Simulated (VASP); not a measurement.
# WC4 (P-43m) in VASP: notebook

Runs on WC4. Level: PBE. Tasks: single point, relaxation of cell and atoms.

All numbers are computed with VASP 6.6.1; they aren't measurements. Logs are shortened: lines on timing, memory, paths and dates and some standing lists are left out, and cuts for length are marked.

### 1 The cell of the first run

The structure is cubic, space group P-43m (No. 215). Conventional cell: a = 3.545 Å, b = 3.545 Å, c = 3.545 Å, α = 90.00°, β = 90.00°, γ = 90.00°. Within 2.9 Å of W (site symmetry -43m) lie 16 C at 2.12 to 2.90 Å. C (site symmetry 3m) has 3 C at 1.54 Å and 1 W at 2.12 Å within 2.2 Å.

The cell was generated, and may not be a known phase.

### 2 Single point, PBE

INCAR

```
ALGO = Normal
EDIFF = 1E-6
ENCUT = 600
GGA = PE
GGA_COMPAT = F
ISIF = 2
ISMEAR = 0
LASPH = T
LCHARG = F
LREAL = F
LWAVE = F
NBANDS = 23
NELM = 120
PREC = Accurate
SIGMA = 0.1
```

KPOINTS

```
k-points
0
Gamma
  4 4 4
```

POSCAR

```
WC4
1.0
    3.5449138029      0.0000000000      0.0000000000
    0.0000000000      3.5449138029      0.0000000000
    0.0000000000      0.0000000000      3.5449138029
W C
1 4
Direct
    0.0000000000      0.0000000000      0.0000000000
    0.3460821563      0.3460821563      0.3460821563
    0.6539178437      0.6539178437      0.3460821563
    0.3460821563      0.6539178437      0.6539178437
    0.6539178437      0.3460821563      0.6539178437
```

Potentials or basis: VASP PAW PBE potentials, release 64 (W_sv, C).

Started as:

```
$ cat potpaw_PBE.64/W_sv/POTCAR potpaw_PBE.64/C/POTCAR > POTCAR
$ mpirun -np 1 vasp_std > vasp.out
```

OUTCAR:

```text
EDIFF = 1E-6
   ENCUT = 600
   GGA = PE
   ISIF = 2
   ISMEAR = 0
   LASPH = T
   LREAL = F
   NELM = 120
   PREC = Accurate

 ion  position               nearest neighbor table
   1  0.000  0.000  0.000-   2 2.12   3 2.12   4 2.12   5 2.12
   2  0.346  0.346  0.346-   3 1.54   4 1.54   5 1.54   1 2.12
   3  0.654  0.654  0.346-   2 1.54   4 1.54   5 1.54   1 2.12
   4  0.346  0.654  0.654-   2 1.54   3 1.54   5 1.54   1 2.12
   5  0.654  0.346  0.654-   2 1.54   3 1.54   4 1.54   1 2.12

  LATTYP: Found a simple cubic cell.
 ALAT       =     3.5449138029

  Lattice vectors:

 A1 = (   3.5449138029,   0.0000000000,   0.0000000000)
 A2 = (   0.0000000000,   3.5449138029,   0.0000000000)
 A3 = (   0.0000000000,   0.0000000000,   3.5449138029)

Analysis of symmetry for initial positions (statically):
=====================================================================
 Subroutine PRICEL returns:
 Original cell was already a primitive cell.

 Routine SETGRP: Setting up the symmetry group for a
 simple cubic supercell.

 Subroutine GETGRP returns: Found 24 space group operations
 (whereof 24 operations were pure point group operations)
 out of a pool of 48 trial point group operations.

The static configuration has the point symmetry T_d .

Analysis of symmetry for dynamics (positions and initial velocities):
=====================================================================
 Subroutine PRICEL returns:
 Original cell was already a primitive cell.

 Routine SETGRP: Setting up the symmetry group for a
 simple cubic supercell.

 Subroutine GETGRP returns: Found 24 space group operations
 (whereof 24 operations were pure point group operations)
 out of a pool of 48 trial point group operations.

The dynamic configuration has the point symmetry T_d .

 Subroutine INISYM returns: Found 24 space group operations
 (whereof 24 operations are pure point group operations),
 and found     1 'primitive' translations

----------------------------------------------------------------------------------------

                                     Primitive cell

  volume of cell :      44.5469

[... 74 lines left out ...]
   LNONCOLLINEAR =      F non collinear calculations
   LSORBIT =      F    spin-orbit coupling
   LASPH  =      T    aspherical Exc in radial PAW
   ENCUT  =  600.0 eV  44.10 Ry    6.64 a.u.   7.08  7.08  7.08*2*pi/ulx,y,z
   NELM   =    120;   NELMIN=  2; NELMDL= -5     # of ELM steps
   EDIFF  = 0.1E-05   stopping-criterion for ELM
   LREAL  =      F    real-space projection
   EDIFFG = 0.1E-04   stopping-criterion for IOM
   NSW    =      0    number of steps for IOM
   IBRION =     -1    ionic relax: 0-MD 1-quasi-New 2-CG
   NFREE  =      0    steps in history (QN), initial steepest desc. (CG)
   ISIF   =      2    stress and relaxation
   ISYM   =      2    0-nonsym 1-usesym 2-fastsym
   POTIM  = 0.5000    time-step for ionic-motion
   TEBEG  =    0.0;   TEEND  =   0.0 temperature during run
   PSTRESS=    0.0 pullay stress
   NELECT =      30.0000    total number of electrons
   NUPDOWN=      -1.0000    fix difference up-down
   EMIN   =  10.00;   EMAX   =-10.00  energy-range for DOS
   EFERMI =   0.00;   METHOD = LEGACY
   ISMEAR =     0;   SIGMA  =   0.10  broadening in eV -4-tet -1-fermi 0-gaus
   EFERMI_NEDOS =   21; number of points for ismear=-14 and -15
   IALGO  =     38    algorithm
   IMIX   =      4    mixing-type and parameters
     AMIX     =   0.40;   BMIX     =  1.00
     AMIX_MAG =   1.60;   BMIX_MAG =  1.00
  volume/ion in A,a.u.               =       8.91        60.12
  Fermi-wavevector in a.u.,A,eV,Ry     =   1.434970  2.711701 28.016296  2.059140
  Thomas-Fermi vector in A             =   2.554320
   LORBIT       =      0    0 simple, 1 ext, 2 COOP (PROOUT), +10 PAW based schemes
   GGA     = PE    functional components
   LHFCALC =     F    Hartree Fock is set to
   AEXX    =    0.0000 exact exchange contribution
   IVDW    =     0    specifies the selected vdW correction
   LEPSILON=     F    determine dielectric tensor
   LRPA    =     F    only Hartree local field effects (RPA)
 non-spin polarized calculation
 Gauss-broadening in eV      SIGMA  =   0.10
  energy-cutoff  :      600.00
  volume of cell :       44.55
 maximum number of plane-waves:      1503
   NGX = 15   NGY = 15   NGZ = 15

 number of electron      29.9999995 magnetization

 Free energy of the ion-electron system (eV)
  ---------------------------------------------------
  ext. energy  EPLUGINS =         0.00000000
  ---------------------------------------------------
  free energy    TOTEN  =       -40.15647841 eV

  energy without entropy =      -40.14032859  energy(sigma->0) =      -40.14840350

 E-fermi :   9.1539     XC(G=0): -12.6123

 val. band max:        9.1457054792   @ k =   0.5000   0.5000   0.2500
 cond. band min:       9.1652973395   @ k =   0.5000   0.0000   0.0000
 fundamental gap:      0.0195918604
 Fermi energy:         9.1539455664

 k-point     1 :       0.0000    0.0000    0.0000
  band No.  band energies     occupation
      1     -66.2376      2.00000
      2     -30.3927      2.00000
      3     -30.3927      2.00000
      4     -30.3927      2.00000
      5     -12.3108      2.00000
      6      -1.0039      2.00000
[... 249 lines left out ...]
     22      16.6660      0.00000
     23      16.6660      0.00000

------------------------ aborting loop because EDIFF is reached ----------------------------------------

  FORCE on cell =-STRESS in cart. coord.  units (eV):
  Direction    XX          YY          ZZ          XY          YZ          ZX
  --------------------------------------------------------------------------------------
  -------------------------------------------------------------------------------------
  Total        0.1685059      0.1685059      0.1685059      0.0000000      0.0000000     -0.0000000
  in kB        6.0605011      6.0605011      6.0605011      0.0000000      0.0000000     -0.0000000
  external PRESSURE =       6.0605011 kB  Pullay stress =       0.0000000 kB

 VOLUME and BASIS-vectors are now :
 -----------------------------------------------------------------------------
  energy-cutoff  :      600.00
  volume of cell :       44.55
      direct lattice vectors                 reciprocal lattice vectors
     3.544913803  0.000000000  0.000000000     0.282094306  0.000000000  0.000000000
     0.000000000  3.544913803  0.000000000     0.000000000  0.282094306  0.000000000
     0.000000000  0.000000000  3.544913803     0.000000000  0.000000000  0.282094306

 POSITION                                       TOTAL-FORCE (eV/Angst)
 -----------------------------------------------------------------------------------
      0.00000      0.00000      0.00000        -0.000000     -0.000000     -0.000000
      1.22683      1.22683      1.22683        -0.058236     -0.058236     -0.058236
      2.31808      2.31808      1.22683         0.058236      0.058236     -0.058236
      1.22683      2.31808      2.31808        -0.058236      0.058236      0.058236
      2.31808      1.22683      2.31808         0.058236     -0.058236      0.058236
 -----------------------------------------------------------------------------------
    total drift:                               -0.000000     -0.000000     -0.000000

  FREE ENERGIE OF THE ION-ELECTRON SYSTEM (eV)
  ---------------------------------------------------
  free  energy   TOTEN  =       -40.1564784119 eV

  energy  without entropy=      -40.1403285911  energy(sigma->0) =      -40.14840350
```

OSZICAR:

```text
N       E                     dE             d eps       ncg     rms          rms(c)
DAV:   1     0.224877126252E+03    0.22488E+03   -0.16352E+04   460   0.152E+03
DAV:   2    -0.332728325732E+02   -0.25815E+03   -0.24229E+03   544   0.391E+02
DAV:   3    -0.471051887963E+02   -0.13832E+02   -0.13600E+02   602   0.830E+01
DAV:   4    -0.473094512605E+02   -0.20426E+00   -0.20412E+00   510   0.106E+01
DAV:   5    -0.473135138890E+02   -0.40626E-02   -0.40617E-02   610   0.138E+00    0.251E+01
DAV:   6    -0.410193872793E+02    0.62941E+01   -0.24667E+01   531   0.332E+01    0.775E+00
DAV:   7    -0.405717505806E+02    0.44764E+00   -0.12808E+01   511   0.175E+01    0.744E+00
DAV:   8    -0.402124305675E+02    0.35932E+00   -0.17034E+00   509   0.756E+00    0.196E+00
DAV:   9    -0.401565337248E+02    0.55897E-01   -0.22418E-01   516   0.276E+00    0.421E-01
DAV:  10    -0.401576324413E+02   -0.10987E-02   -0.11426E-02   552   0.649E-01    0.236E-01
DAV:  11    -0.401572552270E+02    0.37721E-03   -0.10476E-02   523   0.581E-01    0.188E-01
DAV:  12    -0.401564817360E+02    0.77349E-03   -0.24986E-03   516   0.290E-01    0.233E-02
DAV:  13    -0.401564799980E+02    0.17381E-05   -0.73933E-05   502   0.563E-02    0.158E-02
DAV:  14    -0.401564810979E+02   -0.11000E-05   -0.20876E-06   471   0.105E-02    0.123E-02
DAV:  15    -0.401564783770E+02    0.27209E-05   -0.60025E-06   450   0.152E-02    0.127E-03
DAV:  16    -0.401564784119E+02   -0.34921E-07   -0.25739E-07   258   0.359E-03
   1 F= -.40156478E+02 E0= -.40148404E+02  d E =-.161498E-01
```

stdout:

```text
POSCAR found type information on POSCAR W C
 POSCAR found :  2 types and       5 ions
 scaLAPACK will be used
 LDA part: xc-table for (Slater+PW92), standard interpolation
 POSCAR, INCAR and KPOINTS ok, starting setup
 FFT: planning ... GRIDC
 FFT: planning ... GRID_SOFT
 FFT: planning ... GRID
 WAVECAR not read
 entering main loop
```

Wall time 12 s (1 thread of Intel Xeon (Emerald Rapids), shared host); peak memory 0.16 GiB.

Results:

* Free energy: -40.1565 eV
* Pressure: 0.6 GPa
* Largest force: 0.101 eV/Å
* Band gap on the k mesh: zero (bands 15 and 16 overlap by 0.95 eV)

Forces on the atoms (eV/Å):
```
W    0.000  0.000  0.000
C   -0.058 -0.058 -0.058
C    0.058  0.058 -0.058
C   -0.058  0.058  0.058
C    0.058 -0.058  0.058
```

Caveat: the k points lie up to 0.44 Å⁻¹ apart, too coarse for converged energies and pressures of a metal; spin-orbit coupling is left out, which moves the levels of the heavy elements.

### 3 Single point, PBE

INCAR

```
PREC = Accurate
ENCUT = 600
EDIFF = 1E-6
ISMEAR = 0
SIGMA = 0.1
LREAL = F
LASPH = T
NELM = 120
ALGO = Normal
ISIF = 2
LWAVE = F
LCHARG = T
GGA = PE
LELF = T
LVHAR = T
NBANDS = 23
GGA_COMPAT = F
```

KPOINTS

```
Automatic mesh
0
Gamma
  6 6 6
```

POSCAR is that of step 2.

Potentials or basis: VASP PAW PBE potentials, release 64 (W_sv, C).

Started as:

```
$ cat potpaw_PBE.64/W_sv/POTCAR potpaw_PBE.64/C/POTCAR > POTCAR
$ mpirun -np 1 vasp_std > vasp.out
```

It took 20 s on 1 thread of Intel Xeon 8481C, shared host; peak memory 0.17 GiB.

It converged, with:

* Free energy: -40.2274 eV
* Pressure: 0.2 GPa
* Largest force: 0.157 eV/Å
* Band gap on the k mesh: zero (bands 15 and 16 overlap by 0.86 eV)

Forces in eV/Å, atoms in the order of the input:
```
W    0.000  0.000  0.000
C   -0.091 -0.091 -0.091
C    0.091  0.091 -0.091
C   -0.091  0.091  0.091
C    0.091 -0.091  0.091
```

Levels at points of the mesh, in eV from the Fermi level:
| k point | band 11 | band 12 | band 13 | band 14 | band 15 | band 16 | band 17 | band 18 | band 19 | band 20 |
| --- | --- | --- | --- | --- | --- | --- | --- | --- | --- | --- |
| (0.00, 0.00, 0.00) | -6.69 | -3.82 | -3.82 | -3.82 | 0.80 | 0.80 | 2.37 | 2.37 | 2.37 | 4.45 |
| (0.50, 0.00, 0.00) | -4.26 | -4.26 | -3.89 | -3.50 | -2.22 | -0.01 | 1.10 | 1.10 | 1.35 | 5.67 |
| (0.50, 0.50, 0.00) | -5.53 | -5.53 | -1.52 | -0.27 | 0.12 | 0.48 | 1.50 | 1.50 | 4.03 | 5.59 |
| (0.50, 0.50, 0.50) | -5.66 | -4.45 | -0.16 | -0.16 | 0.54 | 0.54 | 0.54 | 1.36 | 1.36 | 5.32 |

Caveat: spin-orbit coupling is left out, which moves the levels of the heavy elements.

### 4 Relaxation of cell and atoms, PBE

This run uses another cell than the first one, of 14.97 Å³/atom.

INCAR

```
SYSTEM = WC4
ALGO = Normal
EDIFF = 1E-7
EDIFFG = -0.04
ENCUT = 600
GGA = PE
GGA_COMPAT = .FALSE.
IBRION = 2
ISIF = 3
ISMEAR = 0
LASPH = .TRUE.
LCHARG = .FALSE.
LREAL = .FALSE.
LWAVE = .FALSE.
NELM = 120
NELMIN = 4
NSW = 90
PREC = Accurate
SIGMA = 0.1
```

KPOINTS

```
k-points
0
G
  4 4 4
  0 0 0
```

POSCAR

```
WC4
1.0
    4.2146294400      0.0000000000      0.0000000000
    0.0000000000      4.2146294400      0.0000000000
    0.0000000000      0.0000000000      4.2146294400
W C
1 4
Direct
    0.0000000000      0.0000000000      0.0000000000
    0.2500000000      0.2500000000      0.2500000000
    0.7500000000      0.7500000000      0.2500000000
    0.2500000000      0.7500000000      0.7500000000
    0.7500000000      0.2500000000      0.7500000000
```

Potentials or basis: VASP PAW PBE potentials, release 64 (W_sv, C).

Started as:

```
$ cat potpaw_PBE.64/W_sv/POTCAR potpaw_PBE.64/C/POTCAR > POTCAR
$ mpirun -np 1 vasp_std > vasp.out
```

OUTCAR:

```text
SYSTEM = WC4
   EDIFF = 1E-7
   EDIFFG = -0.04
   ENCUT = 600
   GGA = PE
   IBRION = 2
   ISIF = 3
   ISMEAR = 0
   LASPH = .TRUE.
   LREAL = .FALSE.
   NELM = 120
   NELMIN = 4
   NSW = 90
   PREC = Accurate

 ion  position               nearest neighbor table
   1  0.000  0.000  0.000-   2 1.82   3 1.82   4 1.82   5 1.82
   2  0.250  0.250  0.250-   1 1.82
   3  0.750  0.750  0.250-   1 1.82
   4  0.250  0.750  0.750-   1 1.82
   5  0.750  0.250  0.750-   1 1.82

  LATTYP: Found a simple cubic cell.
 ALAT       =     4.2146294400

  Lattice vectors:

 A1 = (   4.2146294400,   0.0000000000,   0.0000000000)
 A2 = (   0.0000000000,   4.2146294400,   0.0000000000)
 A3 = (   0.0000000000,   0.0000000000,   4.2146294400)

Analysis of symmetry for initial positions (statically):
=====================================================================
[... 174 lines left out ...]
  in kB      133.0291418    133.0291418    133.0291418      0.0000000      0.0000000      0.0000000
  external PRESSURE =     133.0291418 kB  Pullay stress =       0.0000000 kB
[... 770 lines left out ...]
      6      -1.5811      2.00000
[... 11 lines left out ...]
     18      18.3968      0.00000
     19      18.3968      0.00000

[... ionic steps 4 to 13 ...]

--------------------------------------- Ionic step       14  -------------------------------------------

 number of electron      30.0000001 magnetization

------------------------ aborting loop because EDIFF is reached ----------------------------------------
[... 73 lines left out ...]
--------------------------------------- Ionic step       16  -------------------------------------------

 number of electron      30.0000001 magnetization

 Free energy of the ion-electron system (eV)
  ---------------------------------------------------
  ext. energy  EPLUGINS =         0.00000000
  ---------------------------------------------------
  free energy    TOTEN  =       -40.19361604 eV

  energy without entropy =      -40.17726974  energy(sigma->0) =      -40.18544289

 E-fermi :   9.1271     XC(G=0): -12.6028

 val. band max:        9.1183675042   @ k =   0.5000   0.5000   0.2500
 cond. band min:       9.1373285111   @ k =   0.5000   0.0000   0.0000
 fundamental gap:      0.0189610069
 Fermi energy:         9.1271179114
[... 250 lines left out ...]
  FREE ENERGIE OF THE ION-ELECTRON SYSTEM (eV)
  ---------------------------------------------------
  free  energy   TOTEN  =       -40.1936160351 eV

  energy  without entropy=      -40.1772697362  energy(sigma->0) =      -40.18544289

 reached required accuracy - stopping structural energy minimisation
```

CONTCAR:

```text
WC4
   1.00000000000000
     3.5472393937075344    0.0000000000000000    0.0000000000000000
    -0.0000000000000000    3.5472393937075344   -0.0000000000000000
     0.0000000000000000    0.0000000000000000    3.5472393937075344
  W               C
     1     4
Direct
     0.0000000000000000    0.0000000000000000    0.0000000000000000
     0.3459585969710358    0.3459585969710358    0.3459585969710358
     0.6540414030289642    0.6540414030289642    0.3459585969710358
     0.3459585969710358    0.6540414030289642    0.6540414030289642
     0.6540414030289642    0.3459585969710358    0.6540414030289642

  0.00000000E+00  0.00000000E+00  0.00000000E+00
  0.00000000E+00  0.00000000E+00  0.00000000E+00
  0.00000000E+00  0.00000000E+00  0.00000000E+00
  0.00000000E+00  0.00000000E+00  0.00000000E+00
  0.00000000E+00  0.00000000E+00  0.00000000E+00
```

Run time: 3.5 min. Hardware: 1 thread of Intel Xeon 8481C, shared host; peak memory 0.23 GiB.

What came out:

```
Free energy                           : -40.1936 eV
Relaxed volume                        : 8.93 Å³/atom
Relaxed cell                          : a = 3.547 Å, b = 3.547 Å, c = 3.547 Å, α = 90.00°, β = 90.00°, γ = 90.00°
Space group after relaxing (to 0.1 Å) : P-43m (No. 215)
Energy gained by relaxing             : 2090.8 meV/atom
Ionic steps                           : 16
Pressure after relaxing               : 0.0 GPa
Band gap on the k mesh                : zero (bands 15 and 16 overlap by 0.96 eV)
```

Step by step:
| step | energy change (eV) | largest force (eV/Å) | pressure (GPa) | volume (Å³) |
| --- | --- | --- | --- | --- |
| 1 | 0.0000 | 4.0841 | 13.30 | 74.86 |
| 2 | 0.5487 | 1.7225 | -23.34 | 89.16 |
| 3 | -0.7818 | 0.5722 | -7.87 | 80.18 |
| 4 | -0.7850 | 0.7100 | -7.01 | 79.88 |
| 5 | -1.2165 | 1.0553 | -8.22 | 74.46 |
| 6 | -3.1405 | 3.1643 | -7.97 | 59.68 |
| 7 | -8.0550 | 5.4409 | 78.30 | 36.25 |
| 8 | -8.0060 | 7.4945 | 47.95 | 38.95 |
| 9 | -8.1055 | 6.1934 | 69.53 | 36.90 |
| 10 | -9.1267 | 4.1816 | 50.22 | 38.30 |
| 11 | -10.3355 | 1.4550 | 14.96 | 42.71 |
| 12 | -10.4200 | 0.6128 | 8.14 | 43.48 |
| 13 | -10.4512 | 0.2349 | 1.11 | 44.37 |
| 14 | -10.4512 | 0.2050 | 1.35 | 44.34 |
| 15 | -10.4528 | 0.1298 | 0.88 | 44.45 |
| 16 | -10.4539 | 0.0038 | 0.04 | 44.63 |

Final structure:
```cif
data_structure
_symmetry_space_group_name_H-M 'P 1'
_symmetry_Int_Tables_number 1
_cell_length_a 3.5472
_cell_length_b 3.5472
_cell_length_c 3.5472
_cell_angle_alpha 90.000
_cell_angle_beta 90.000
_cell_angle_gamma 90.000
_cell_volume 44.63
loop_
_atom_site_label
_atom_site_type_symbol
_atom_site_fract_x
_atom_site_fract_y
_atom_site_fract_z
_atom_site_occupancy
W1 W 0.00000 0.00000 0.00000 1
C1 C 0.34596 0.34596 0.34596 1
C2 C 0.65404 0.65404 0.34596 1
C3 C 0.34596 0.65404 0.65404 1
C4 C 0.65404 0.34596 0.65404 1
```

Caveat: the k points lie up to 0.44 Å⁻¹ apart in the final cell, too coarse for converged energies and pressures of a metal; the volume moved by over 15 % at a fixed basis, so the end points are rough; spin-orbit coupling is left out, which moves the levels of the heavy elements.

### 5 Overview

```tsv
task	cell	k mesh	gap on the mesh (eV)	pressure (GPa)	largest force (eV/Å)
single point	a = 3.545 Å, 5 atoms, atomic positions A	4 × 4 × 4	none	0.6	0.10
single point	a = 3.545 Å, 5 atoms, atomic positions A	6 × 6 × 6	none	0.2	0.16
relaxation of cell and atoms	relaxed from a = 4.215 Å, 5 atoms, atomic positions B	4 × 4 × 4	none	0.0	-
```

Alike in all rows: level PBE; potentials or basis VASP PAW PBE potentials, release 64 (W_sv, C); no spin polarisation; cutoff (eV) 600; smearing gaussian 0.1 eV.

Caveats: some runs use coarse meshes; spin-orbit coupling is left out, which moves the levels of the heavy elements; the volume moved by over 15 % at a fixed basis, so the end points are rough (at least some runs).

Total energies depend on the potentials used, so only differences within one code and one set of settings carry meaning.

The gap in the log of VASP goes by the Fermi energy; the results here count the filled bands.